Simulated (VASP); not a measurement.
# AlGa3Sb4 (P1) in VASP: single point with PBE

Aim: the single point of AlGa3Sb4 with PBE.

All numbers are computed with VASP 6.6.1; they aren't measurements. Logs are shortened: lines on timing, memory, paths and dates and some standing lists are left out, and cuts for length are marked.

## 1. The cell of the first run

The typed cell holds 8 atoms: a = 4.396 Å, b = 7.573 Å, c = 7.572 Å, α = 99.86°, β = 90.49°, γ = 106.11°.

## 2. Single point, PBE (strained cell)

Input file INCAR:

```
SYSTEM = AlGa3Sb4
PREC = Accurate
ENCUT = 500
EDIFF = 1E-6
ISMEAR = 0
SIGMA = 0.1
LREAL = .False.
LASPH = .True.
NELM = 120
ALGO = Normal
ISIF = 2
LWAVE = .False.
LCHARG = .False.
GGA = PE
NBANDS = 41
GGA_COMPAT = .False.
```

Input file KPOINTS:

```
regular mesh
0
Gamma
  8 6 6
  0 0 0
```

Input file POSCAR:

```
AlGa3Sb4
1.0
    0.0000000000     -3.0856217800     -3.1314465632
    3.0824084943      6.1691548729     -3.1293268570
    6.1657874439     -3.0845530282      3.1303619393
Al Ga Sb
1 3 4
Direct
    0.7500238931      0.5000652383      0.2503405024
    0.5001001667      0.0001804531      0.5003512038
    0.2502946746      0.5003189406      0.7499489739
   -0.0003070734     -0.0003520056     -0.0004059683
    0.8126275362      0.6249258774      0.9372140393
    0.5620275435      0.1243839514      0.1873499144
    0.3125239201      0.6250919044      0.4377219420
    0.0627093391      0.1253856406      0.6874793925
```

Potentials or basis: VASP PAW PBE potentials, release 64 (Al, Ga_d, Sb).

The run is started by

```bash
$ cat potpaw_PBE.64/Al/POTCAR potpaw_PBE.64/Ga_d/POTCAR potpaw_PBE.64/Sb/POTCAR > POTCAR
$ mpirun -np 1 vasp_std > vasp.out
```

OUTCAR:

```text
SYSTEM = AlGa3Sb4
   PREC = Accurate
   ENCUT = 500
   EDIFF = 1E-6
   ISMEAR = 0
   LREAL = .False.
   LASPH = .True.
   NELM = 120
   ISIF = 2
   GGA = PE

 ion  position               nearest neighbor table
   1  0.750  0.500  0.250-   7 2.68   7 2.68   5 2.69   6 2.69
   2  0.500  0.000  0.500-   8 2.68   8 2.68   7 2.68   6 2.68
   3  0.250  0.500  0.750-   7 2.68   5 2.68   5 2.68   8 2.68
   4  1.000  1.000  1.000-   5 2.68   8 2.68   6 2.68   6 2.69
   5  0.813  0.625  0.937-   4 2.68   3 2.68   3 2.68   1 2.69
   6  0.562  0.124  0.187-   2 2.68   4 2.68   4 2.69   1 2.69
   7  0.313  0.625  0.438-   3 2.68   1 2.68   1 2.68   2 2.68
   8  0.063  0.125  0.687-   3 2.68   2 2.68   2 2.68   4 2.68

  LATTYP: Found a triclinic cell.
 ALAT       =     4.3962506011
 B/A-ratio  =     2.2188443284
 C/A-ratio  =     2.6357412304
 COS(alpha) =     0.0006435029
 COS(beta)  =     0.5718943545
 COS(gamma) =     0.6660669038

  Lattice vectors:

 A1 = (   0.0000000000,   3.0856217800,   3.1314465632)
 A2 = (   3.0824084943,   9.2547766529,   0.0021197062)
 A3 = (  -9.2481959382,   3.0866417153,   6.2618580441)

Analysis of symmetry for initial positions (statically):
=====================================================================
 Subroutine PRICEL returns:
 Original cell was already a primitive cell.

 Routine SETGRP: Setting up the symmetry group for a
 triclinic supercell.

 Subroutine GETGRP returns: Found  1 space group operations
 (whereof  1 operations were pure point group operations)
 out of a pool of  2 trial point group operations.

The static configuration has the point symmetry C_1 .

Analysis of symmetry for dynamics (positions and initial velocities):
=====================================================================
 Subroutine PRICEL returns:
 Original cell was already a primitive cell.

 Routine SETGRP: Setting up the symmetry group for a
 triclinic supercell.

 Subroutine GETGRP returns: Found  1 space group operations
 (whereof  1 operations were pure point group operations)
 out of a pool of  2 trial point group operations.

The dynamic configuration has the point symmetry C_1 .

 Subroutine INISYM returns: Found  1 space group operations
 (whereof  1 operations are pure point group operations),
 and found     1 'primitive' translations

----------------------------------------------------------------------------------------

                                     Primitive cell

  volume of cell :     238.1960

  direct lattice vectors                    reciprocal lattice vectors
     0.000000000 -3.085621780 -3.131446563     0.040551109 -0.121512600 -0.199606815
     3.082408494  6.169154873 -3.129326857     0.081102218  0.081058589 -0.079872399
     6.165787444 -3.084553028  3.130361939     0.121640560 -0.040522916  0.039929914

  length of vectors
     4.396250601  7.573136771  7.571695191     0.237176274  0.139741421  0.134286747

  position of ions in fractional coordinates (direct lattice)
     0.750023893  0.500065238  0.250340502
     0.500100167  0.000180453  0.500351204
     0.250294675  0.500318941  0.749948974
     0.999692927  0.999647994  0.999594032
     0.812627536  0.624925877  0.937214039
     0.562027544  0.124383951  0.187349914
     0.312523920  0.625091904  0.437721942
     0.062709339  0.125385641  0.687479393

  ion indices of the primitive-cell ions
   primitive index   ion index
                 1           1
                 2           2
                 3           3
                 4           4
                 5           5
                 6           6
                 7           7
                 8           8

----------------------------------------------------------------------------------------

 KPOINTS: regular mesh

Automatic generation of k-mesh.
 Grid dimensions read from file:
 generate k-points for:    8    6    6

 Generating k-lattice:

  Cartesian coordinates                     Fractional coordinates (reciprocal lattice)
     0.005068889 -0.015189075 -0.024950852     0.125000000  0.000000000  0.000000000
     0.013517036  0.013509765 -0.013312066     0.000000000  0.166666667 -0.000000000
     0.020273427 -0.006753819  0.006654986     0.000000000  0.000000000  0.166666667

  Length of vectors
     0.029647034  0.023290237  0.022381125

  Shift w.r.t. Gamma in fractional coordinates (k-lattice)
     0.000000000  0.000000000  0.000000000

 Subroutine IBZKPT returns following result:
 ===========================================

 Found    148 irreducible k-points:

 Following reciprocal coordinates:
            Coordinates               Weight
  0.000000  0.000000  0.000000      1.000000
  0.125000  0.000000 -0.000000      2.000000
  0.250000  0.000000 -0.000000      2.000000
  0.375000  0.000000 -0.000000      2.000000
  0.500000  0.000000 -0.000000      1.000000
 -0.000000  0.166667  0.000000      2.000000
[... 16 lines left out ...]
  0.125000  0.500000  0.000000      2.000000
  0.250000  0.500000  0.000000      2.000000
 [... further k-points ...]
   k-points           NKPTS =    148   k-points in BZ     NKDIM =    148   number of bands    NBANDS=     41
   number of dos      NEDOS =    301   number of ions     NIONS =      8
   total plane-waves  NPLWV = 100352
   dimension x,y,z NGX =    32 NGY =   56 NGZ =   56
   dimension x,y,z NGXF=    64 NGYF=  112 NGZF=  112
   ions per type =               1   3   4
   NGX,Y,Z   is equivalent  to a cutoff of  12.10, 12.29, 12.30 a.u.
   NGXF,Y,Z  is equivalent  to a cutoff of  24.20, 24.59, 24.59 a.u.
 SYSTEM =  AlGa3Sb4
   PREC   = accura    normal or accurate (medium, high low for compatibility)
   ISTART =      0    job   : 0-new  1-cont  2-samecut
   ICHARG =      2    charge: 1-file 2-atom 10-const
   ISPIN  =      1    spin polarized calculation?
   LNONCOLLINEAR =      F non collinear calculations
   LSORBIT =      F    spin-orbit coupling
   LASPH  =      T    aspherical Exc in radial PAW
   ENCUT  =  500.0 eV  36.75 Ry    6.06 a.u.   8.02 13.81 13.80*2*pi/ulx,y,z
   NELM   =    120;   NELMIN=  2; NELMDL= -5     # of ELM steps
   EDIFF  = 0.1E-05   stopping-criterion for ELM
   LREAL  =      F    real-space projection
   EDIFFG = 0.1E-04   stopping-criterion for IOM
   NSW    =      0    number of steps for IOM
   IBRION =     -1    ionic relax: 0-MD 1-quasi-New 2-CG
   NFREE  =      0    steps in history (QN), initial steepest desc. (CG)
   ISIF   =      2    stress and relaxation
   ISYM   =      2    0-nonsym 1-usesym 2-fastsym
   POTIM  = 0.5000    time-step for ionic-motion
   TEBEG  =    0.0;   TEEND  =   0.0 temperature during run
   PSTRESS=    0.0 pullay stress
   NELECT =      62.0000    total number of electrons
   NUPDOWN=      -1.0000    fix difference up-down
   EMIN   =  10.00;   EMAX   =-10.00  energy-range for DOS
   EFERMI =   0.00;   METHOD = LEGACY
   ISMEAR =     0;   SIGMA  =   0.10  broadening in eV -4-tet -1-fermi 0-gaus
   EFERMI_NEDOS =   21; number of points for ismear=-14 and -15
   IALGO  =     38    algorithm
   IMIX   =      4    mixing-type and parameters
     AMIX     =   0.40;   BMIX     =  1.00
     AMIX_MAG =   1.60;   BMIX_MAG =  1.00
  volume/ion in A,a.u.               =      29.77       200.93
  Fermi-wavevector in a.u.,A,eV,Ry     =   1.045267  1.975268 14.865494  1.092583
  Thomas-Fermi vector in A             =   2.180055
   LORBIT       =      0    0 simple, 1 ext, 2 COOP (PROOUT), +10 PAW based schemes
   GGA     = PE    functional components
   LHFCALC =     F    Hartree Fock is set to
   AEXX    =    0.0000 exact exchange contribution
   IVDW    =     0    specifies the selected vdW correction
   LEPSILON=     F    determine dielectric tensor
   LRPA    =     F    only Hartree local field effects (RPA)
 non-spin polarized calculation
 Gauss-broadening in eV      SIGMA  =   0.10
  energy-cutoff  :      500.00
  volume of cell :      238.20
 maximum number of plane-waves:      6073
   NGX = 17   NGY = 27   NGZ = 27

 number of electron      62.0000008 magnetization

 Free energy of the ion-electron system (eV)
  ---------------------------------------------------
  ext. energy  EPLUGINS =         0.00000000
  ---------------------------------------------------
  free energy    TOTEN  =       -30.30481373 eV

  energy without entropy =      -30.30420991  energy(sigma->0) =      -30.30451182

 E-fermi :   4.5584     XC(G=0):  -8.8222

 val. band max:        4.5499080607   @ k =   0.0000   0.0000   0.0000
 cond. band min:       4.9240990199   @ k =  -0.0000   0.5000   0.0000
 fundamental gap:      0.3741909592
 Fermi energy:         4.5584341543

 k-point     1 :       0.0000    0.0000    0.0000
  band No.  band energies     occupation
      1     -10.4314      2.00000
      2     -10.4225      2.00000
      3     -10.4149      2.00000
      4     -10.4011      2.00000
      5     -10.3994      2.00000
      6     -10.3961      2.00000
[... 33 lines left out ...]
     40       8.2598      0.00000
     41       8.3847      0.00000

 k-point     2 :       0.1250    0.0000   -0.0000
  band No.  band energies     occupation
      1     -10.4315      2.00000
      2     -10.4221      2.00000
      3     -10.4152      2.00000
      4     -10.4029      2.00000
      5     -10.3986      2.00000
      6     -10.3951      2.00000
[... 33 lines left out ...]
     40       8.0315      0.00000
     41       8.1061      0.00000

 k-point     3 :       0.2500    0.0000   -0.0000
  band No.  band energies     occupation
      1     -10.4320      2.00000
      2     -10.4226      2.00000
      3     -10.4164      2.00000
      4     -10.4065      2.00000
      5     -10.3961      2.00000
      6     -10.3935      2.00000
[... 33 lines left out ...]
     40       8.8212      0.00000
     41       9.0314      0.00000

 k-point     4 :       0.3750    0.0000   -0.0000
  band No.  band energies     occupation
      1     -10.4330      2.00000
      2     -10.4243      2.00000
      3     -10.4191      2.00000
      4     -10.4086      2.00000
      5     -10.3933      2.00000
      6     -10.3918      2.00000
[... 825 lines left out ...]
     40       8.1822      0.00000
     41       8.2675      0.00000

 k-point    23 :       0.1250    0.5000    0.0000
  band No.  band energies     occupation
      1     -10.4331      2.00000
      2     -10.4199      2.00000
      3     -10.4149      2.00000
      4     -10.4048      2.00000
      5     -10.3971      2.00000
      6     -10.3956      2.00000
[... 33 lines left out ...]
     40       8.4791      0.00000
     41       8.6450      0.00000

 k-point    24 :       0.2500    0.5000    0.0000
  band No.  band energies     occupation
      1     -10.4316      2.00000
      2     -10.4229      2.00000
      3     -10.4161      2.00000
      4     -10.4086      2.00000
      5     -10.3943      2.00000
      6     -10.3928      2.00000
[... 33 lines left out ...]
     40       8.8424      0.00000
     41       9.1357      0.00000

 [... further k-points ...]

------------------------ aborting loop because EDIFF is reached ----------------------------------------

  FORCE on cell =-STRESS in cart. coord.  units (eV):
  Direction    XX          YY          ZZ          XY          YZ          ZX
  --------------------------------------------------------------------------------------
  -------------------------------------------------------------------------------------
  Total        1.0627606      1.0642877      0.1337088     -0.0012332     -0.0007100     -0.0003375
  in kB        7.1484437      7.1587157      0.8993650     -0.0082946     -0.0047756     -0.0022700
  external PRESSURE =       5.0688415 kB  Pullay stress =       0.0000000 kB

 VOLUME and BASIS-vectors are now :
 -----------------------------------------------------------------------------
  energy-cutoff  :      500.00
  volume of cell :      238.20
      direct lattice vectors                 reciprocal lattice vectors
     0.000000000 -3.085621780 -3.131446563     0.040551109 -0.121512600 -0.199606815
     3.082408494  6.169154873 -3.129326857     0.081102218  0.081058589 -0.079872399
     6.165787444 -3.084553028  3.130361939     0.121640560 -0.040522916  0.039929914

 POSITION                                       TOTAL-FORCE (eV/Angst)
 -----------------------------------------------------------------------------------
      3.08495     -0.00150     -3.12987        -0.001586     -0.000100      0.000101
      3.08562     -3.08537     -0.00032         0.001099      0.000533     -0.000602
      6.16621      0.00097     -0.00183        -0.000101     -0.001377      0.000941
      9.24461     -0.00099     -3.12962         0.000161      0.000875     -0.000279
      7.70494     -1.54308     -1.56648        -0.005062      0.005385     -0.006082
      1.53856     -1.54475     -1.56272        -0.005485     -0.005500      0.005970
      4.62569      1.54178     -1.56454         0.011073      0.000247      0.000019
      4.62534     -1.54054      1.56332        -0.000100     -0.000064     -0.000069
 -----------------------------------------------------------------------------------
    total drift:                               -0.000059     -0.000148      0.000135

  FREE ENERGIE OF THE ION-ELECTRON SYSTEM (eV)
  ---------------------------------------------------
  free  energy   TOTEN  =       -30.3048137262 eV

  energy  without entropy=      -30.3042099094  energy(sigma->0) =      -30.30451182
```

Run time: 24 min. Hardware: 1 thread of Intel Xeon 8259CL, shared host; peak memory 1.1 GiB.

What came out:

- Free energy: -30.3048 eV
- Pressure: 0.5 GPa
- Largest force: 0.011 eV/Å
- Band gap on the k mesh: 0.04 eV

Forces in eV/Å, atoms in the order of the input:
```
Al  -0.002  0.000  0.000
Ga   0.001  0.001 -0.001
Ga   0.000 -0.001  0.001
Ga   0.000  0.001  0.000
Sb  -0.005  0.005 -0.006
Sb  -0.005 -0.005  0.006
Sb   0.011  0.000  0.000
Sb   0.000  0.000  0.000
```

Stress tensor (GPa, compression positive):
```
0.71 0.00 0.00
0.00 0.72 0.00
0.00 0.00 0.09
```

Caveat: the cell differs from its parent crystal (strained cell); the smearing spreads over this small gap; semilocal functionals underestimate gaps, and a narrow one can read as zero; spin-orbit coupling is left out, which moves the levels of the heavy elements.

The gap in the log of VASP goes by the Fermi energy; the results here count the filled bands.